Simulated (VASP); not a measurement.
# LiNbO3 (R-3) in VASP: a series of runs, part 2 of 2

VASP 6.6.1. Earlier steps stand in the parts before.

## Step 3: Single point, r2SCAN (11.80 Å³/atom)

This run uses another cell than the first one, of 11.80 Å³/atom.

The input, POSCAR:

```
LiNbO3
1.0
    2.6365740683      1.5222267481      4.9015252812
   -2.6365740683      1.5222267481      4.9015252812
    0.0000000000     -3.0444534962      4.9015252812
Li Nb O
2 2 6
Direct
    0.3567566108      0.3567566108      0.3567566108
    0.6432433892      0.6432433892      0.6432433892
    0.1449875112      0.1449875112      0.1449875112
    0.8550124888      0.8550124888      0.8550124888
    0.5622796950      0.9578712393      0.2070848751
    0.2070848751      0.5622796950      0.9578712393
    0.9578712393      0.2070848751      0.5622796950
    0.4377203050      0.0421287607      0.7929151249
    0.7929151249      0.4377203050      0.0421287607
    0.0421287607      0.7929151249      0.4377203050
```

The input, INCAR.step1:

```
SYSTEM = LiNbO3
ALGO = Normal ; EDIFF = 1E-4
ENCUT = 520 ; GGA = PE
ISMEAR = 0 ; LASPH = .True.
LCHARG = .False. ; LREAL = .False.
LWAVE = .True. ; NBANDS = 45
NELM = 80 ; PREC = Accurate
SIGMA = 0.02
```

The input, INCAR.step2:

```
SYSTEM = LiNbO3
ALGO = Normal ; EDIFF = 1E-6
ENCUT = 520 ; ISIF = 2
ISMEAR = 0 ; ISTART = 1
LASPH = .True. ; LCHARG = .True.
LELF = .True. ; LMIXTAU = .True.
LREAL = .False. ; LVHAR = .True.
LWAVE = .False. ; METAGGA = R2SCAN
NBANDS = 45 ; NELM = 80
PREC = Accurate ; SIGMA = 0.02
```

The input, KPOINTS:

```
k-points
0
Gamma
  6 6 6
  0 0 0
```

Potentials or basis: VASP PAW PBE potentials, release 64 (Li_sv, Nb_sv, O).

The run is started by

```bash
$ cat potpaw_PBE.64/Li_sv/POTCAR potpaw_PBE.64/Nb_sv/POTCAR potpaw_PBE.64/O/POTCAR > POTCAR
$ cp INCAR.step1 INCAR
$ mpirun -np 1 vasp_std > vasp.out
$ cp INCAR.step2 INCAR
$ mpirun -np 1 vasp_std > vasp.out
```

Run time: 14 min. Hardware: 1 thread of Intel Xeon 6975P-C (Granite Rapids), shared host; peak memory 0.45 GiB.

Results (log left out):

| Item | Value |
| --- | --- |
| Free energy | -118.1865 eV |
| Largest force | 0.055 eV/Å |
| Band gap on the k mesh | 4.44 eV |

Forces in eV/Å, atoms in the order of the input:
```
Li   0.000  0.000 -0.030
Li   0.000  0.000  0.030
Nb   0.000  0.000  0.011
Nb   0.000  0.000 -0.011
O   -0.004 -0.036  0.041
O    0.034  0.014  0.041
O   -0.029  0.022  0.041
O    0.004  0.036 -0.041
O   -0.034 -0.014 -0.041
O    0.029 -0.022 -0.041
```

Levels at points of the mesh, in eV from the valence-band top:
```
           k point  band 31  band 32  band 33  band 34  band 35  band 36  band 37  band 38
(0.00, 0.00, 0.00)    -0.47    -0.30    -0.20    -0.20     4.91     5.06     5.36     5.36
(0.50, 0.00, 0.00)    -0.36    -0.21    -0.16    -0.10     4.46     4.61     5.13     5.38
(0.50, 0.50, 0.00)    -0.46    -0.26    -0.16    -0.03     4.44     4.87     5.16     5.40
(0.50, 0.50, 0.50)    -0.32    -0.31    -0.29    -0.29     4.78     5.36     5.37     5.37
```

Caveat: the cutoff is under 1.25 times the usual one of these potentials, so pressure, stress and relaxed cells hold a basis-set (Pulay) error; the PAW data sets were made with another functional, which shifts forces and pressure a little.

## Step 4: Single point, r2SCAN

This run uses another cell than the first one, of 11.14 Å³/atom.

The input, POSCAR:

```
LiNbO3
1.0
    2.6045051349      1.5037117407      4.7386527256
   -2.6045051349      1.5037117407      4.7386527256
    0.0000000000     -3.0074234814      4.7386527256
Li Nb O
2 2 6
Direct
    0.3566782546      0.3566782546      0.3566782546
    0.6433217454      0.6433217454      0.6433217454
    0.1437774302      0.1437774302      0.1437774302
    0.8562225698      0.8562225698      0.8562225698
    0.5616877572      0.9560357513      0.2155917224
    0.2155917224      0.5616877572      0.9560357513
    0.9560357513      0.2155917224      0.5616877572
    0.4383122428      0.0439642487      0.7844082776
    0.7844082776      0.4383122428      0.0439642487
    0.0439642487      0.7844082776      0.4383122428
```

The input, INCAR.step1:

```
SYSTEM = LiNbO3
ALGO = Normal
EDIFF = 1E-4
ENCUT = 520
GGA = PE
ISMEAR = 0
LASPH = .True.
LCHARG = .False.
LREAL = .False.
LWAVE = .True.
NBANDS = 45
NELM = 60
PREC = Accurate
SIGMA = 0.02
```

The input, INCAR.step2:

```
SYSTEM = LiNbO3
ALGO = Normal
EDIFF = 1E-6
ENCUT = 520
ISIF = 2
ISMEAR = 0
ISTART = 1
LASPH = .True.
LCHARG = .True.
LELF = .True.
LMIXTAU = .True.
LREAL = .False.
LVHAR = .True.
LWAVE = .False.
METAGGA = R2SCAN
NBANDS = 45
NELM = 60
PREC = Accurate
SIGMA = 0.02
```

KPOINTS is that of step 3.

The run is started by

```bash
$ cat potpaw_PBE.64/Li_sv/POTCAR potpaw_PBE.64/Nb_sv/POTCAR potpaw_PBE.64/O/POTCAR > POTCAR
$ cp INCAR.step1 INCAR
$ mpirun -np 1 vasp_std > vasp.out
$ cp INCAR.step2 INCAR
$ mpirun -np 1 vasp_std > vasp.out
```

Run time: 15 min. Hardware: 1 thread of Intel Xeon Platinum 8259CL at 2.50GHz (Skylake/Cascade Lake), shared host; peak memory 0.38 GiB.

It converged, with:

* Free energy: -118.2928 eV
* Largest force: 0.049 eV/Å
* Band gap on the k mesh: 4.42 eV

Forces in eV/Å, atoms in the order of the input:
```
Li   0.000  0.000 -0.015
Li   0.000  0.000  0.015
Nb   0.000  0.000  0.011
Nb   0.000  0.000 -0.011
O   -0.004 -0.032  0.036
O    0.030  0.013  0.036
O   -0.026  0.020  0.036
O    0.004  0.032 -0.036
O   -0.030 -0.013 -0.036
O    0.026 -0.020 -0.036
```

Levels at points of the mesh, in eV from the valence-band top:
| k point | band 32 | band 33 | band 34 | band 35 | band 36 | band 37 |
| --- | --- | --- | --- | --- | --- | --- |
| (0.00, 0.00, 0.00) | -0.32 | -0.22 | -0.22 | 4.86 | 5.16 | 5.35 |
| (0.50, 0.00, 0.00) | -0.23 | -0.17 | -0.12 | 4.46 | 4.55 | 5.22 |
| (0.50, 0.50, 0.00) | -0.29 | -0.19 | -0.05 | 4.43 | 4.91 | 5.22 |
| (0.50, 0.50, 0.50) | -0.35 | -0.31 | -0.31 | 4.80 | 5.36 | 5.36 |

Caveat: the cutoff is under 1.25 times the usual one of these potentials, so pressure, stress and relaxed cells hold a basis-set (Pulay) error; the PAW data sets were made with another functional, which shifts forces and pressure a little.

## Step 5: Overview

| cell | gap on the mesh (eV) | largest force (eV/Å) |
| --- | --- | --- |
| a = 5.691 Å, angles 54.8°, 10 atoms, atomic positions A | 4.43 | 0.06 |
| a = 5.770 Å, angles 54.4°, 10 atoms, atomic positions B | 4.44 | 0.05 |
| a = 5.612 Å, angles 55.3°, 10 atoms, atomic positions C | 4.42 | 0.05 |

Alike in all rows: task single point; level r2SCAN; potentials or basis VASP PAW PBE potentials, release 64 (Li_sv, Nb_sv, O); no spin polarisation; k mesh 6 × 6 × 6; cutoff (eV) 520; smearing gaussian 0.02 eV.

Caveats: the cutoff is under 1.25 times the usual one of these potentials, so pressure, stress and relaxed cells hold a basis-set (Pulay) error; the PAW data sets were made with another functional, which shifts forces and pressure a little.

Absolute energies hang on the potentials; compare differences alone.
